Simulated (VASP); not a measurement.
Set up this calculation in VASP 6.6.1, as the native input.

```
Task                   : single point
Functional             : PBE
Potentials or basis    : VASP PAW PBE potentials, release 64 (Fe)
Cutoff                 : 600 eV
k mesh                 : 2 × 2 × 2
Occupations            : fermi-dirac, width 0.272114 eV
Spin                   : non-collinear spin, typed start
Starting moments       : [[0.0, 0.0, 2.0], [0.894, 0.0, 1.789]] μB
Dipole correction      : no
Further INCAR settings : ALGO = Normal; EDIFF = 1e-06; NBANDS = 28
```

The structure of Fe lies in POSCAR:

```
Fe
1.0
    2.8602680000      0.0000000000      0.0000000000
    0.0000000000      2.8602680000      0.0000000000
    0.0000000000      0.0000000000      2.8602680000
Fe
2
Direct
    0.0000000000      0.0000000000      0.0000000000
    0.5200000000      0.5000000000      0.5000000000
```

One way to write it, as run:

INCAR

```
SYSTEM = Fe
PREC = Accurate ; ENCUT = 600
EDIFF = 1E-6 ; ISMEAR = -1
SIGMA = 0.27211386245988 ; LREAL = .FALSE.
LASPH = .TRUE. ; NELM = 200
ALGO = Normal ; ISIF = 2
LWAVE = .FALSE. ; LCHARG = .TRUE.
LNONCOLLINEAR = .TRUE. ; MAGMOM = 0 0 2 0.894 0 1.789
LORBIT = 11 ; LMAXMIX = 4
GGA = PE ; LVHAR = .TRUE.
NBANDS = 28 ; GGA_COMPAT = .FALSE.
```

KPOINTS

```
Automatic mesh
0
G
  2 2 2
  0 0 0
```

Potentials or basis: VASP PAW PBE potentials, release 64 (Fe).

Launch:

```sh
$ cat potpaw_PBE.64/Fe/POTCAR > POTCAR
$ mpirun -np 1 vasp_ncl > vasp.out
```

Results of the run:

The pressure is 9.3 GPa. The largest force is 0.206 eV/Å and the band gap on the k mesh is zero (bands 16 and 17 overlap by 0.66 eV). The net moment is 4.09 μB per cell and the valence electrons inside the program's atomic spheres are Fe 7.23.

Caveat: the k points lie up to 1.10 Å⁻¹ apart, too coarse for converged energies and pressures of a metal; so wide a smearing shifts energies and pressures.

Wall time 54 s on 1 thread of Intel(R) Xeon(R) Processor (Emerald Rapids) (shared host), peak memory 0.2 GiB.
